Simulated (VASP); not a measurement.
# WS2 in VASP: single point with PBEsol+D3(BJ)

Aim: the single point of WS2 with PBEsol+D3(BJ).

Everything below comes from runs of VASP 6.6.1. Logs are shortened: lines on timing, memory, paths and dates and some standing lists are left out, and cuts for length are marked.

### Step 1. The cell of the first run

The cell holds a slab with vacuum, 3 atoms: a = 3.194 Å, b = 3.194 Å, c = 25.940 Å, α = 90.00°, β = 90.00°, γ = 120.00°.

### Step 2. Single point, PBEsol+D3(BJ)

Input file INCAR:

```
  PREC = Accurate
  ENCUT = 400
  EDIFF = 1E-6
  ISMEAR = 0
  SIGMA = 0.04
  LREAL = False
  LASPH = True
  NELM = 120
  ALGO = Normal
  ISIF = 2
  LWAVE = False
  LCHARG = True
  LDIPOL = True
  IDIPOL = 3
  DIPOL = 0.5 0.5 0.364
  GGA = PS
  IVDW = 12
  LELF = True
  LVHAR = True
  LVACPOTAV = True
  NBANDS = 20
  GGA_COMPAT = False
  NELMDL = -8
```

Input file KPOINTS:

```
Automatic mesh
0
Gamma
  12 12 1
```

Input file POSCAR:

```
WS2
1.0
    3.1943213661      0.0000000000      0.0000000000
   -1.5971606831      2.7663634509      0.0000000000
    0.0000000000      0.0000000000     25.9400000000
S W
2 1
Direct
    0.6666666667      0.3333333333      0.3041634398
    0.6666666667      0.3333333333      0.4231935688
    0.3333333333      0.6666666667      0.3637936817
```

Potentials or basis: VASP PAW PBE potentials, release 64 (S, W_sv).

Run with:

```sh
$ cat potpaw_PBE.64/S/POTCAR potpaw_PBE.64/W_sv/POTCAR > POTCAR
$ mpirun -np 1 vasp_std > vasp.out
```

OUTCAR:

```text
PREC = Accurate
   ENCUT = 400
   EDIFF = 1E-6
   ISMEAR = 0
   LREAL = False
   LASPH = True
   NELM = 120
   ISIF = 2
   GGA = PS
   IVDW = 12
   NELMDL = -8
 IVDW          = 12

 ion  position               nearest neighbor table
   1  0.667  0.333  0.304-   3 2.41   3 2.41   3 2.41
   2  0.667  0.333  0.423-   3 2.40   3 2.40   3 2.40
   3  0.333  0.667  0.364-   2 2.40   2 2.40   2 2.40   1 2.41   1 2.41   1 2.41

  LATTYP: Found a hexagonal cell.
 ALAT       =     3.1943213661
 C/A-ratio  =     8.1206607060

  Lattice vectors:

 A1 = (   3.1943213661,   0.0000000000,   0.0000000000)
 A2 = (  -1.5971606831,   2.7663634509,   0.0000000000)
 A3 = (   0.0000000000,   0.0000000000,  25.9400000000)

Analysis of symmetry for initial positions (statically):
=====================================================================
 Subroutine PRICEL returns:
 Original cell was already a primitive cell.

 Routine SETGRP: Setting up the symmetry group for a
 hexagonal supercell.

 Subroutine GETGRP returns: Found  6 space group operations
 (whereof  6 operations were pure point group operations)
 out of a pool of 24 trial point group operations.

The static configuration has the point symmetry C_3v.

Analysis of symmetry for dynamics (positions and initial velocities):
=====================================================================
 Subroutine PRICEL returns:
 Original cell was already a primitive cell.

 Routine SETGRP: Setting up the symmetry group for a
 hexagonal supercell.

 Subroutine GETGRP returns: Found  6 space group operations
 (whereof  6 operations were pure point group operations)
 out of a pool of 24 trial point group operations.

The dynamic configuration has the point symmetry C_3v.

 Subroutine INISYM returns: Found  6 space group operations
 (whereof  6 operations are pure point group operations),
 and found     1 'primitive' translations

----------------------------------------------------------------------------------------

                                     Primitive cell

  volume of cell :     229.2228

  direct lattice vectors                    reciprocal lattice vectors
     3.194321366  0.000000000  0.000000000     0.313055540  0.180742700  0.000000000
    -1.597160683  2.766363451  0.000000000     0.000000000  0.361485401  0.000000000
     0.000000000  0.000000000 25.940000000     0.000000000  0.000000000  0.038550501

  length of vectors
     3.194321366  3.194321366 25.940000000     0.361485401  0.361485401  0.038550501

  position of ions in fractional coordinates (direct lattice)
     0.666666667  0.333333333  0.304163440
     0.666666667  0.333333333  0.423193569
     0.333333333  0.666666667  0.363793682

  ion indices of the primitive-cell ions
   primitive index   ion index
                 1           1
                 2           2
                 3           3

----------------------------------------------------------------------------------------

 KPOINTS: Automatic mesh

Automatic generation of k-mesh.
 Grid dimensions read from file:
 generate k-points for:   12   12    1

 Generating k-lattice:

  Cartesian coordinates                     Fractional coordinates (reciprocal lattice)
     0.026087962  0.015061892  0.000000000     0.083333333  0.000000000  0.000000000
     0.000000000  0.030123783  0.000000000     0.000000000  0.083333333  0.000000000
     0.000000000  0.000000000  0.038550501     0.000000000  0.000000000  1.000000000

  Length of vectors
     0.030123783  0.030123783  0.038550501

  Shift w.r.t. Gamma in fractional coordinates (k-lattice)
     0.000000000  0.000000000  0.000000000

 Subroutine IBZKPT returns following result:
 ===========================================

 Found     19 irreducible k-points:

 Following reciprocal coordinates:
            Coordinates               Weight
  0.000000  0.000000  0.000000      1.000000
  0.083333  0.000000  0.000000      6.000000
  0.166667  0.000000  0.000000      6.000000
  0.250000  0.000000  0.000000      6.000000
  0.333333  0.000000  0.000000      6.000000
  0.416667 -0.000000  0.000000      6.000000
[... 11 lines left out ...]
  0.333333  0.250000  0.000000     12.000000
  0.333333  0.333333  0.000000      2.000000
   k-points           NKPTS =     19   k-points in BZ     NKDIM =     19   number of bands    NBANDS=     20
   number of dos      NEDOS =    301   number of ions     NIONS =      3
   total plane-waves  NPLWV = 103680
   dimension x,y,z NGX =    24 NGY =   24 NGZ =  180
   dimension x,y,z NGXF=    48 NGYF=   48 NGZF=  360
   ions per type =               2   1
   NGX,Y,Z   is equivalent  to a cutoff of  12.49, 12.49, 11.54 a.u.
   NGXF,Y,Z  is equivalent  to a cutoff of  24.98, 24.98, 23.07 a.u.
 SYSTEM =  unknown system
   PREC   = accura    normal or accurate (medium, high low for compatibility)
   ISTART =      0    job   : 0-new  1-cont  2-samecut
   ICHARG =      2    charge: 1-file 2-atom 10-const
   ISPIN  =      1    spin polarized calculation?
   LNONCOLLINEAR =      F non collinear calculations
   LSORBIT =      F    spin-orbit coupling
   LASPH  =      T    aspherical Exc in radial PAW
   ENCUT  =  400.0 eV  29.40 Ry    5.42 a.u.   5.21  5.21 42.30*2*pi/ulx,y,z
   NELM   =    120;   NELMIN=  2; NELMDL= -8     # of ELM steps
   EDIFF  = 0.1E-05   stopping-criterion for ELM
   LREAL  =      F    real-space projection
   EDIFFG = 0.1E-04   stopping-criterion for IOM
   NSW    =      0    number of steps for IOM
   IBRION =     -1    ionic relax: 0-MD 1-quasi-New 2-CG
   NFREE  =      0    steps in history (QN), initial steepest desc. (CG)
   ISIF   =      2    stress and relaxation
   ISYM   =      2    0-nonsym 1-usesym 2-fastsym
   POTIM  = 0.5000    time-step for ionic-motion
   TEBEG  =    0.0;   TEEND  =   0.0 temperature during run
   PSTRESS=    0.0 pullay stress
   NELECT =      26.0000    total number of electrons
   NUPDOWN=      -1.0000    fix difference up-down
   EMIN   =  10.00;   EMAX   =-10.00  energy-range for DOS
   EFERMI =   0.00;   METHOD = LEGACY
   ISMEAR =     0;   SIGMA  =   0.04  broadening in eV -4-tet -1-fermi 0-gaus
   EFERMI_NEDOS =   21; number of points for ismear=-14 and -15
   IALGO  =     38    algorithm
   IMIX   =      4    mixing-type and parameters
     AMIX     =   0.40;   BMIX     =  1.00
     AMIX_MAG =   1.60;   BMIX_MAG =  1.00
  volume/ion in A,a.u.               =      76.41       515.62
  Fermi-wavevector in a.u.,A,eV,Ry     =   0.792465  1.497541  8.544466  0.628001
  Thomas-Fermi vector in A             =   1.898208
   LORBIT       =      0    0 simple, 1 ext, 2 COOP (PROOUT), +10 PAW based schemes
   GGA     = PS    functional components
   LHFCALC =     F    Hartree Fock is set to
   AEXX    =    0.0000 exact exchange contribution
   IVDW    =    12    specifies the selected vdW correction
   LEPSILON=     F    determine dielectric tensor
   LRPA    =     F    only Hartree local field effects (RPA)
 non-spin polarized calculation
 Gauss-broadening in eV      SIGMA  =   0.04
  energy-cutoff  :      400.00
  volume of cell :      229.22
 maximum number of plane-waves:      4204
 NGX is ok and might be reduce to    24
   NGX = 11   NGY = 11   NGZ = 85

 dipolmoment           0.000000      0.000000     -0.000079 electrons x Angstroem

 number of electron      26.0000006 magnetization

 dipolmoment           0.000000      0.000000      0.000180 electrons x Angstroem

 Free energy of the ion-electron system (eV)
  ---------------------------------------------------
  ext. energy  EPLUGINS =         0.00000000
  ---------------------------------------------------
  free energy    TOTEN  =       -25.22471039 eV

  energy without entropy =      -25.22471039  energy(sigma->0) =      -25.22471039

 E-fermi :  -2.4377     XC(G=0):  -2.9832

 val. band max:       -2.7807861704   @ k =   0.0000   0.0000   0.0000
 cond. band min:      -1.1722356743   @ k =   0.3333   0.3333   0.0000
 fundamental gap:      1.6085504961
 Fermi energy:        -2.4376854134

 k-point     1 :       0.0000    0.0000    0.0000
  band No.  band energies     occupation
      1     -76.8201      2.00000
      2     -41.0620      2.00000
      3     -40.9246      2.00000
      4     -40.9246      2.00000
      5     -17.6364      2.00000
      6     -15.8982      2.00000
[... 12 lines left out ...]
     19       2.6332      0.00000
     20       2.7414      0.00000

 k-point     2 :       0.0833    0.0000    0.0000
  band No.  band energies     occupation
      1     -76.8190      2.00000
      2     -41.0580      2.00000
      3     -40.9469      2.00000
      4     -40.9298      2.00000
      5     -17.5217      2.00000
      6     -15.8589      2.00000
[... 12 lines left out ...]
     19       2.7692      0.00000
     20       2.9994      0.00000

 k-point     3 :       0.1667    0.0000    0.0000
  band No.  band energies     occupation
      1     -76.8160      2.00000
      2     -41.0470      2.00000
      3     -41.0077      2.00000
      4     -40.9439      2.00000
      5     -17.1955      2.00000
      6     -15.7474      2.00000
[... 12 lines left out ...]
     19       3.1647      0.00000
     20       3.5534      0.00000

 k-point     4 :       0.2500    0.0000    0.0000
  band No.  band energies     occupation
      1     -76.8120      2.00000
      2     -41.0895      2.00000
      3     -41.0319      2.00000
      4     -40.9632      2.00000
      5     -16.7118      2.00000
      6     -15.5840      2.00000
[... 12 lines left out ...]
     19       3.7799      0.00000
     20       4.2046      0.00000

 k-point     5 :       0.3333    0.0000    0.0000
  band No.  band energies     occupation
      1     -76.8080      2.00000
      2     -41.1703      2.00000
      3     -41.0168      2.00000
      4     -40.9824      2.00000
      5     -16.1664      2.00000
      6     -15.4049      2.00000
[... 12 lines left out ...]
     19       4.4439      0.00000
     20       4.5256      0.00000

 k-point     6 :       0.4167   -0.0000    0.0000
  band No.  band energies     occupation
      1     -76.8050      2.00000
      2     -41.2287      2.00000
      3     -41.0057      2.00000
      4     -40.9964      2.00000
      5     -15.7086      2.00000
      6     -15.2614      2.00000
[... 12 lines left out ...]
     19       4.7212      0.00000
     20       4.8744      0.00000

 k-point     7 :       0.5000    0.0000    0.0000
  band No.  band energies     occupation
      1     -76.8040      2.00000
      2     -41.2499      2.00000
      3     -41.0016      2.00000
      4     -41.0015      2.00000
      5     -15.5233      2.00000
      6     -15.2058      2.00000
[... 12 lines left out ...]
     19       4.8164      0.00000
     20       5.1387      0.00000
[... 162 lines left out ...]
 k-point    15 :       0.3333    0.1667    0.0000
  band No.  band energies     occupation
      1     -76.8040      2.00000
      2     -41.2094      2.00000
      3     -41.0435      2.00000
      4     -41.0016      2.00000
      5     -15.5449      2.00000
      6     -15.1857      2.00000
[... 12 lines left out ...]
     19       5.4440      0.00000
     20       5.6550      0.00000

 k-point    16 :       0.4167    0.1667    0.0000
  band No.  band energies     occupation
      1     -76.8030      2.00000
      2     -41.2235      2.00000
      3     -41.0524      2.00000
      4     -40.9981      2.00000
      5     -15.3821      2.00000
      6     -15.1316      2.00000
[... 12 lines left out ...]
     19       5.8144      0.00000
     20       6.3538      0.00000

 k-point    17 :       0.2500    0.2500    0.0000
  band No.  band energies     occupation
      1     -76.8040      2.00000
      2     -41.1902      2.00000
      3     -41.0632      2.00000
      4     -41.0017      2.00000
      5     -15.5520      2.00000
      6     -15.1789      2.00000
[... 12 lines left out ...]
     19       5.2068      0.00000
     20       5.6657      0.00000

 k-point    18 :       0.3333    0.2500    0.0000
  band No.  band energies     occupation
      1     -76.8025      2.00000
      2     -41.1942      2.00000
      3     -41.0958      2.00000
      4     -40.9961      2.00000
      5     -15.3004      2.00000
      6     -15.0861      2.00000
[... 12 lines left out ...]
     19       4.8977      0.00000
     20       6.2911      0.00000

 k-point    19 :       0.3333    0.3333    0.0000
  band No.  band energies     occupation
      1     -76.8020      2.00000
      2     -41.1692      2.00000
      3     -41.1345      2.00000
      4     -40.9941      2.00000
      5     -15.2091      2.00000
      6     -15.0463      2.00000
[... 12 lines left out ...]
     19       4.1782      0.00000
     20       6.4943      0.00000

------------------------ aborting loop because EDIFF is reached ----------------------------------------

 Edisp (eV)   -0.72588

 E8    (eV) :    -0.4893

  FORCE on cell =-STRESS in cart. coord.  units (eV):
  Direction    XX          YY          ZZ          XY          YZ          ZX
  --------------------------------------------------------------------------------------
  -------------------------------------------------------------------------------------
  Total      -2.06543    -2.06543     0.23986     0.00000    -0.00000    -0.00000
  in kB     -14.43651   -14.43651     1.67650     0.00000    -0.00000    -0.00000
  external pressure =       -9.07 kB  Pullay stress =        0.00 kB

 VOLUME and BASIS-vectors are now :
 -----------------------------------------------------------------------------
  energy-cutoff  :      400.00
  volume of cell :      229.22
      direct lattice vectors                 reciprocal lattice vectors
     3.194321366  0.000000000  0.000000000     0.313055540  0.180742700  0.000000000
    -1.597160683  2.766363451  0.000000000     0.000000000  0.361485401  0.000000000
     0.000000000  0.000000000 25.940000000     0.000000000  0.000000000  0.038550501

 POSITION                                       TOTAL-FORCE (eV/Angst)
 -----------------------------------------------------------------------------------
      1.59716      0.92212      7.89000        -0.000000     -0.000000     -0.037198
      1.59716      0.92212     10.97764        -0.000000      0.000000      0.135238
     -0.00000      1.84424      9.43681         0.000000      0.000000     -0.098040
 -----------------------------------------------------------------------------------
    total drift:                                0.000000     -0.000000      0.000245

  FREE ENERGIE OF THE ION-ELECTRON SYSTEM (eV)
  ---------------------------------------------------
  free  energy   TOTEN  =       -25.9505869659 eV

  energy  without entropy=      -25.9505869659  energy(sigma->0) =      -25.95058697

 vacuum level on the upper side and lower side of the slab         2.909         2.905
```

Run time: 2 min. Hardware: 1 thread of Intel Xeon 8481C, shared host; peak memory 0.33 GiB.

Results:

| Item | Value |
| --- | --- |
| Free energy | -25.9506 eV |
| Largest force | 0.135 eV/Å |
| Band gap on the k mesh | 1.61 eV (least direct gap 1.71 eV) |
| Dispersion energy per atom | -0.242 eV |

Forces on the atoms (eV/Å):
```
S    0.000  0.000 -0.037
S    0.000  0.000  0.135
W    0.000  0.000 -0.098
```

Caveat: the PAW data sets were made with another functional, which shifts forces and pressure a little; spin-orbit coupling is left out, which moves the levels of the heavy elements.
